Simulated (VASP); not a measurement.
# ZrIn2Se2S2 (an interface model) in VASP: single point with PBE+D3(BJ)

Aim: the single point of ZrIn2Se2S2 (an interface model) with PBE+D3(BJ).

All numbers are computed with VASP 6.6.1; they aren't measurements. Logs are shortened: lines on timing, memory, paths and dates and some standing lists are left out, and cuts for length are marked.

### Step 1. The cell of the first run

The cell holds layers of an interface, 7 atoms: a = 3.814 Å, b = 3.814 Å, c = 26.560 Å, α = 90.00°, β = 90.00°, γ = 120.00°.

### Step 2. Single point, PBE+D3(BJ)

INCAR reads:

```
PREC = Accurate
ENCUT = 400
EDIFF = 1E-6
ISMEAR = 0
SIGMA = 0.04
LREAL = False
LASPH = True
NELM = 120
ALGO = Normal
ISIF = 2
LWAVE = False
LCHARG = False
LDIPOL = True
IDIPOL = 3
DIPOL = 0.5 0.5 0.501
GGA = PE
IVDW = 12
NBANDS = 40
GGA_COMPAT = False
NELMDL = -8
```

KPOINTS reads:

```
Automatic mesh
0
Gamma
  12 12 1
```

POSCAR reads:

```
ZrIn2Se2S2
1.0
    3.8141028245      0.0000000000      0.0000000000
   -1.9070514122      3.3031099387      0.0000000000
    0.0000000000      0.0000000000     26.5600000000
Se Zr S In
2 1 2 2
Direct
    0.3333333333      0.6666666667      0.2875314030
    0.6666666667      0.3333333333      0.4053610306
    0.0000000000      0.0000000000      0.3464893136
    0.0000000000      0.0000000000      0.5175333635
    0.0000000000      0.0000000000      0.7151103359
    0.3333333333      0.6666666667      0.5636511768
    0.3333333333      0.6666666667      0.6688414490
```

Potentials or basis: VASP PAW PBE potentials, release 64 (Se, Zr_sv, S, In_d).

Run with:

```bash
> cat potpaw_PBE.64/Se/POTCAR potpaw_PBE.64/Zr_sv/POTCAR potpaw_PBE.64/S/POTCAR potpaw_PBE.64/In_d/POTCAR > POTCAR
> mpirun -np 1 vasp_std > vasp.out
```

OUTCAR:

```text
PREC = Accurate
   ENCUT = 400
   EDIFF = 1E-6
   ISMEAR = 0
   LREAL = False
   LASPH = True
   NELM = 120
   ISIF = 2
   GGA = PE
   IVDW = 12
   NELMDL = -8
 IVDW          = 12

 ion  position               nearest neighbor table
   1  0.333  0.667  0.288-   3 2.70   3 2.70   3 2.70
   2  0.667  0.333  0.405-   3 2.70   3 2.70   3 2.70
   3  0.000  0.000  0.346-   2 2.70   2 2.70   2 2.70   1 2.70   1 2.70   1 2.70
   4  0.000  0.000  0.518-   6 2.52   6 2.52   6 2.52
   5  0.000  0.000  0.715-   7 2.52   7 2.52   7 2.52
   6  0.333  0.667  0.564-   4 2.52   4 2.52   4 2.52   7 2.79
   7  0.333  0.667  0.669-   5 2.52   5 2.52   5 2.52   6 2.79

  LATTYP: Found a hexagonal cell.
 ALAT       =     3.8141028245
 C/A-ratio  =     6.9636297767

  Lattice vectors:

 A1 = (   3.8141028245,   0.0000000000,   0.0000000000)
 A2 = (  -1.9070514122,   3.3031099387,   0.0000000000)
 A3 = (   0.0000000000,   0.0000000000,  26.5600000000)

Analysis of symmetry for initial positions (statically):
=====================================================================
 Subroutine PRICEL returns:
 Original cell was already a primitive cell.

 Routine SETGRP: Setting up the symmetry group for a
 hexagonal supercell.

 Subroutine GETGRP returns: Found  6 space group operations
 (whereof  6 operations were pure point group operations)
 out of a pool of 24 trial point group operations.

The static configuration has the point symmetry C_3v.

Analysis of symmetry for dynamics (positions and initial velocities):
=====================================================================
 Subroutine PRICEL returns:
 Original cell was already a primitive cell.

 Routine SETGRP: Setting up the symmetry group for a
 hexagonal supercell.

 Subroutine GETGRP returns: Found  6 space group operations
 (whereof  6 operations were pure point group operations)
 out of a pool of 24 trial point group operations.

The dynamic configuration has the point symmetry C_3v.

 Subroutine INISYM returns: Found  6 space group operations
 (whereof  6 operations are pure point group operations),
 and found     1 'primitive' translations

----------------------------------------------------------------------------------------

                                     Primitive cell

  volume of cell :     334.6135

  direct lattice vectors                    reciprocal lattice vectors
     3.814102824  0.000000000  0.000000000     0.262184856  0.151372497  0.000000000
    -1.907051412  3.303109939  0.000000000     0.000000000  0.302744994  0.000000000
     0.000000000  0.000000000 26.560000000     0.000000000  0.000000000  0.037650602

  length of vectors
     3.814102824  3.814102825 26.560000000     0.302744994  0.302744994  0.037650602

  position of ions in fractional coordinates (direct lattice)
     0.333333333  0.666666667  0.287531403
     0.666666667  0.333333333  0.405361031
     0.000000000  0.000000000  0.346489314
     0.000000000  0.000000000  0.517533364
     0.000000000  0.000000000  0.715110336
     0.333333333  0.666666667  0.563651177
     0.333333333  0.666666667  0.668841449

  ion indices of the primitive-cell ions
   primitive index   ion index
                 1           1
                 2           2
                 3           3
                 4           4
                 5           5
                 6           6
                 7           7

----------------------------------------------------------------------------------------

 KPOINTS: Automatic mesh

Automatic generation of k-mesh.
 Grid dimensions read from file:
 generate k-points for:   12   12    1

 Generating k-lattice:

  Cartesian coordinates                     Fractional coordinates (reciprocal lattice)
     0.021848738  0.012614375  0.000000000     0.083333333  0.000000000  0.000000000
     0.000000000  0.025228750  0.000000000     0.000000000  0.083333333  0.000000000
     0.000000000  0.000000000  0.037650602     0.000000000  0.000000000  1.000000000

  Length of vectors
     0.025228750  0.025228750  0.037650602

  Shift w.r.t. Gamma in fractional coordinates (k-lattice)
     0.000000000  0.000000000  0.000000000

 Subroutine IBZKPT returns following result:
 ===========================================

 Found     19 irreducible k-points:

 Following reciprocal coordinates:
            Coordinates               Weight
  0.000000  0.000000  0.000000      1.000000
  0.083333  0.000000  0.000000      6.000000
  0.166667  0.000000  0.000000      6.000000
  0.250000 -0.000000  0.000000      6.000000
  0.333333  0.000000  0.000000      6.000000
  0.416667 -0.000000  0.000000      6.000000
[... 11 lines left out ...]
  0.333333  0.250000  0.000000     12.000000
  0.333333  0.333333  0.000000      2.000000
   k-points           NKPTS =     19   k-points in BZ     NKDIM =     19   number of bands    NBANDS=     40
   number of dos      NEDOS =    301   number of ions     NIONS =      7
   total plane-waves  NPLWV = 141120
   dimension x,y,z NGX =    28 NGY =   28 NGZ =  180
   dimension x,y,z NGXF=    56 NGYF=   56 NGZF=  360
   ions per type =               2   1   2   2
   NGX,Y,Z   is equivalent  to a cutoff of  12.20, 12.20, 11.27 a.u.
   NGXF,Y,Z  is equivalent  to a cutoff of  24.41, 24.41, 22.53 a.u.
 SYSTEM =  unknown system
   PREC   = accura    normal or accurate (medium, high low for compatibility)
   ISTART =      0    job   : 0-new  1-cont  2-samecut
   ICHARG =      2    charge: 1-file 2-atom 10-const
   ISPIN  =      1    spin polarized calculation?
   LNONCOLLINEAR =      F non collinear calculations
   LSORBIT =      F    spin-orbit coupling
   LASPH  =      T    aspherical Exc in radial PAW
   ENCUT  =  400.0 eV  29.40 Ry    5.42 a.u.   6.22  6.22 43.31*2*pi/ulx,y,z
   NELM   =    120;   NELMIN=  2; NELMDL= -8     # of ELM steps
   EDIFF  = 0.1E-05   stopping-criterion for ELM
   LREAL  =      F    real-space projection
   EDIFFG = 0.1E-04   stopping-criterion for IOM
   NSW    =      0    number of steps for IOM
   IBRION =     -1    ionic relax: 0-MD 1-quasi-New 2-CG
   NFREE  =      0    steps in history (QN), initial steepest desc. (CG)
   ISIF   =      2    stress and relaxation
   ISYM   =      2    0-nonsym 1-usesym 2-fastsym
   POTIM  = 0.5000    time-step for ionic-motion
   TEBEG  =    0.0;   TEEND  =   0.0 temperature during run
   PSTRESS=    0.0 pullay stress
   NELECT =      62.0000    total number of electrons
   NUPDOWN=      -1.0000    fix difference up-down
   EMIN   =  10.00;   EMAX   =-10.00  energy-range for DOS
   EFERMI =   0.00;   METHOD = LEGACY
   ISMEAR =     0;   SIGMA  =   0.04  broadening in eV -4-tet -1-fermi 0-gaus
   EFERMI_NEDOS =   21; number of points for ismear=-14 and -15
   IALGO  =     38    algorithm
   IMIX   =      4    mixing-type and parameters
     AMIX     =   0.40;   BMIX     =  1.00
     AMIX_MAG =   1.60;   BMIX_MAG =  1.00
  volume/ion in A,a.u.               =      47.80       322.58
  Fermi-wavevector in a.u.,A,eV,Ry     =   0.933306  1.763693 11.851501  0.871061
  Thomas-Fermi vector in A             =   2.059994
   LORBIT       =      0    0 simple, 1 ext, 2 COOP (PROOUT), +10 PAW based schemes
   GGA     = PE    functional components
   LHFCALC =     F    Hartree Fock is set to
   AEXX    =    0.0000 exact exchange contribution
   IVDW    =    12    specifies the selected vdW correction
   LEPSILON=     F    determine dielectric tensor
   LRPA    =     F    only Hartree local field effects (RPA)
 non-spin polarized calculation
 Gauss-broadening in eV      SIGMA  =   0.04
  energy-cutoff  :      400.00
  volume of cell :      334.61
 maximum number of plane-waves:      6135
 NGX is ok and might be reduce to    28
   NGX = 13   NGY = 13   NGZ = 87

 dipolmoment           0.000000      0.000000     -0.001667 electrons x Angstroem

 number of electron      61.9999986 magnetization

 dipolmoment           0.000000      0.000000      0.006275 electrons x Angstroem

 Free energy of the ion-electron system (eV)
  ---------------------------------------------------
  ext. energy  EPLUGINS =         0.00000000
  ---------------------------------------------------
  free energy    TOTEN  =       -34.96931429 eV

  energy without entropy =      -34.96931429  energy(sigma->0) =      -34.96931429

 E-fermi :   0.0288     XC(G=0):  -5.3964

 val. band max:       -0.2295796416   @ k =   0.0000   0.0000   0.0000
 cond. band min:       0.3397082884   @ k =   0.5000  -0.0000   0.0000
 fundamental gap:      0.5692879300
 Fermi energy:         0.0287889406

 k-point     1 :       0.0000    0.0000    0.0000
  band No.  band energies     occupation
      1     -49.6468      2.00000
      2     -27.6831      2.00000
      3     -27.5786      2.00000
      4     -27.5786      2.00000
      5     -14.7843      2.00000
      6     -14.5965      2.00000
[... 32 lines left out ...]
     39       4.6151      0.00000
     40       5.0216      0.00000

 k-point     2 :       0.0833    0.0000    0.0000
  band No.  band energies     occupation
      1     -49.6460      2.00000
      2     -27.6804      2.00000
      3     -27.5902      2.00000
      4     -27.5811      2.00000
      5     -14.7868      2.00000
      6     -14.6266      2.00000
[... 32 lines left out ...]
     39       4.5128      0.00000
     40       4.8492      0.00000

 k-point     3 :       0.1667    0.0000    0.0000
  band No.  band energies     occupation
      1     -49.6440      2.00000
      2     -27.6731      2.00000
      3     -27.6218      2.00000
      4     -27.5879      2.00000
      5     -14.8079      2.00000
      6     -14.6805      2.00000
[... 638 lines left out ...]
  band No.  band energies     occupation
      1     -49.6346      2.00000
      2     -27.7175      2.00000
      3     -27.6674      2.00000
      4     -27.6388      2.00000
      5     -14.9872      2.00000
      6     -14.8928      2.00000
[... 32 lines left out ...]
     39       4.3779      0.00000
     40       4.6611      0.00000

 k-point    19 :       0.3333    0.3333    0.0000
  band No.  band energies     occupation
      1     -49.6342      2.00000
      2     -27.6960      2.00000
      3     -27.6958      2.00000
      4     -27.6376      2.00000
      5     -14.9894      2.00000
      6     -14.8968      2.00000
[... 32 lines left out ...]
     39       4.1873      0.00000
     40       4.4537      0.00000

------------------------ aborting loop because EDIFF is reached ----------------------------------------

 vacuum level on the upper side and lower side of the slab       (xc-potential included)        -0.132        -0.196

 Edisp (eV)   -1.96592

 E8    (eV) :    -0.8991

  FORCE on cell =-STRESS in cart. coord.  units (eV):
  Direction    XX          YY          ZZ          XY          YZ          ZX
  --------------------------------------------------------------------------------------
  -------------------------------------------------------------------------------------
  Total      -0.05007    -0.05007    -0.03670    -0.00000    -0.00000     0.00000
  in kB      -0.23977    -0.23977    -0.17571    -0.00000    -0.00000     0.00000
  external pressure =       -0.22 kB  Pullay stress =        0.00 kB

 VOLUME and BASIS-vectors are now :
 -----------------------------------------------------------------------------
  energy-cutoff  :      400.00
  volume of cell :      334.61
      direct lattice vectors                 reciprocal lattice vectors
     3.814102824  0.000000000  0.000000000     0.262184856  0.151372497  0.000000000
    -1.907051412  3.303109939  0.000000000     0.000000000  0.302744994  0.000000000
     0.000000000  0.000000000 26.560000000     0.000000000  0.000000000  0.037650602

 POSITION                                       TOTAL-FORCE (eV/Angst)
 -----------------------------------------------------------------------------------
     -0.00000      2.20207      7.63683         0.000000      0.000000     -0.017497
      1.90705      1.10104     10.76639         0.000000      0.000000      0.018309
      0.00000      0.00000      9.20276        -0.000000      0.000000     -0.001546
      0.00000      0.00000     13.74569        -0.000000      0.000000     -0.000571
      0.00000      0.00000     18.99333        -0.000000     -0.000000      0.000531
     -0.00000      2.20207     14.97058        -0.000000      0.000000      0.002035
     -0.00000      2.20207     17.76443        -0.000000      0.000000     -0.001261
 -----------------------------------------------------------------------------------
    total drift:                               -0.000000      0.000000     -0.001041

  FREE ENERGIE OF THE ION-ELECTRON SYSTEM (eV)
  ---------------------------------------------------
  free  energy   TOTEN  =       -36.9352328132 eV

  energy  without entropy=      -36.9352328132  energy(sigma->0) =      -36.93523281

 vacuum level on the upper side and lower side of the slab         5.411         5.350
```

Wall time 8.2 min (1 thread of Intel Xeon 8481C, shared host); peak memory 0.47 GiB.

What came out:

| Quantity | Value |
| --- | --- |
| Free energy | -36.9352 eV |
| Largest force | 0.018 eV/Å |
| Band gap on the k mesh | 0.57 eV (least direct gap 1.15 eV) |
| Dispersion energy per atom | -0.281 eV |

Forces in eV/Å, atoms in the order of the input:
```
Se   0.000  0.000 -0.017
Se   0.000  0.000  0.018
Zr   0.000  0.000 -0.002
S    0.000  0.000 -0.001
S    0.000  0.000  0.001
In   0.000  0.000  0.002
In   0.000  0.000 -0.001
```

Levels at points of the mesh, in eV from the valence-band top:
| k point | band 28 | band 29 | band 30 | band 31 | band 32 | band 33 | band 34 | band 35 |
| --- | --- | --- | --- | --- | --- | --- | --- | --- |
| (0.00, 0.00, 0.00) | -1.19 | -0.45 | 0.00 | 0.00 | 1.15 | 1.15 | 1.43 | 1.90 |
| (0.50, 0.00, 0.00) | -2.13 | -1.62 | -1.30 | -1.04 | 0.57 | 1.78 | 2.21 | 2.59 |

Caveat: spin-orbit coupling is left out, which moves the levels of the heavy elements.
